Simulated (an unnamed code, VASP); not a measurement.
# TiMoSe4: VASP beside the unnamed code

File INCAR:

```
SYSTEM = TiMoSe4
PREC     = Accurate       ! precision mode
ENCUT    = 500            ! plane-wave cutoff, eV
EDIFF    = 1E-7           ! SCF threshold, eV
ISMEAR   = 0              ! smearing method
SIGMA    = 0.1            ! smearing width, eV
LREAL    = .FALSE.        ! projectors in reciprocal space
LASPH    = .TRUE.         ! aspherical terms in the spheres
NELM     = 200            ! most SCF steps
ALGO     = Normal         ! electronic algorithm
ISIF     = 3              ! what is computed and relaxed
LWAVE    = .FALSE.        ! write WAVECAR
LCHARG   = .FALSE.        ! write CHGCAR
ISPIN    = 2              ! spin polarisation
MAGMOM   = 1 -1 0 0 0 0   ! initial moments
LORBIT   = 11             ! projections on sites
LMAXMIX  = 4              ! l up to which the mixer works
GGA      = PE             ! functional
IBRION   = 2              ! ionic algorithm
NSW      = 90             ! ionic steps
EDIFFG   = -0.04          ! ionic threshold
GGA_COMPAT= .FALSE.      
NELMIN   = 4
```

Contents of KPOINTS:

```
Automatic mesh
0
G
  4 4 4
  0 0 0
```

File POSCAR:

```
TiMoSe4
1.0
    0.0000000000      4.3088511100      4.3088511100
    4.3088511100      0.0000000000      4.3088511100
    4.3088511100      4.3088511100      0.0000000000
Ti Mo Se
1 1 4
Direct
    0.0000000000      0.0000000000      0.0000000000
    0.2500000000      0.2500000000      0.2500000000
    0.6249890000      0.6249890000      0.1250330100
    0.6249890000      0.6249890000      0.6249890000
    0.6249890000      0.1250330100      0.6249890000
    0.1250330100      0.6249890000      0.6249890000
```

Input for the unnamed code:

```yaml
crystal:
  lattice:
    - [0.0, 4.30885111, 4.30885111]
    - [4.30885111, 0.0, 4.30885111]
    - [4.30885111, 4.30885111, 0.0]
  atoms:
    - { symbol: Ti, position: [0.0, 0.0, 0.0], spin: 1.0 }
    - { symbol: Mo, position: [0.25, 0.25, 0.25], spin: -1.0 }
    - { symbol: Se, position: [0.624989, 0.624989, 0.12503301] }
    - { symbol: Se, position: [0.624989, 0.624989, 0.624989] }
    - { symbol: Se, position: [0.624989, 0.12503301, 0.624989] }
    - { symbol: Se, position: [0.12503301, 0.624989, 0.624989] }
basis:
  ecutwfc: 420
kpoints:
  mp_grid: { grid: [4, 4, 4] }
hamiltonian:
  xc: pbe
scf:
  occupations: { method: gaussian, width: 0.1 }
  lower_state_search: "off"
output:
  forces: true
  stress: true
  eigenvalues: true
  populations: true
magnetization:
  spin_polarized: true
relax:
  adjacent_minimum: "off"
  f_tol: 0.04
  max_steps: 70
  cell: { stress_tol: 0.4 }
```

Change from the starting cell: species swapped into the LaYAl4 type (F-43m, No. 216).

Alike in both runs: task relaxation of cell and atoms; functional PBE; k mesh 4 × 4 × 4; occupations gaussian, width 0.1 eV; collinear spin.

|  | VASP | unnamed code |
| --- | --- | --- |
| version | VASP 6.6.1 | unnamed code |
| potentials or method | VASP PAW PBE potentials, release 64 (Ti_sv, Mo_sv, Se) | scalar-relativistic, plane waves, PAW |
| plane-wave cutoff (eV) | 500 | 420 |
| valence electrons in the cell | 50 | 90 |

|  | VASP | unnamed code | unnamed code less VASP |
| --- | --- | --- | --- |
| gap on the k mesh at the Fermi level, each at its own relaxed structure (eV) | none | none | - |
| net moment per atom (μB) | 0.15 | 0.15 | -0.001 |
| size of the moment on the site where the two differ most (μB) | 1.12 | 1.23 | +0.113 |
| relaxed volume (Å³/atom) | 20.15 | 20.13 | -0.028 |
| relaxed length of the cell vector where the two differ most in proportion (Å) | 5.551 | 5.548 | -0.0026 |

Site moments also hang on the region over which each program counts them. A gap of «none» marks a metal or a gap that the smearing closes. VASP's potentials hold 50 valence electrons a cell and the unnamed code's 90, so a difference there can come from the potentials and not from the codes. The unnamed code's warnings: seeded moment not kept.

Noted on VASP's run: the volume moved by over 15 %.

How long it took:

|  | VASP | unnamed code |
| --- | --- | --- |
| wall time | not given | 171 s |
| run on | 1 core | 1 thread |
| processor | virtual AMD Turin | Intel Xeon Platinum 8259CL (Skylake/Cascade Lake) |
| launch command | `mpirun -np 1 vasp_std > vasp.out` | `dft run input.yaml --threads 1 --pin off --max-ram 2560MiB --backend cpu --events-out ev --progress --plain --runs-dir out` |

Each run was timed once on a shared host, so it is rough. The unnamed code's time covers its whole relaxation, of 7 steps. The unnamed code was a development build. These times show the scale of the cost.
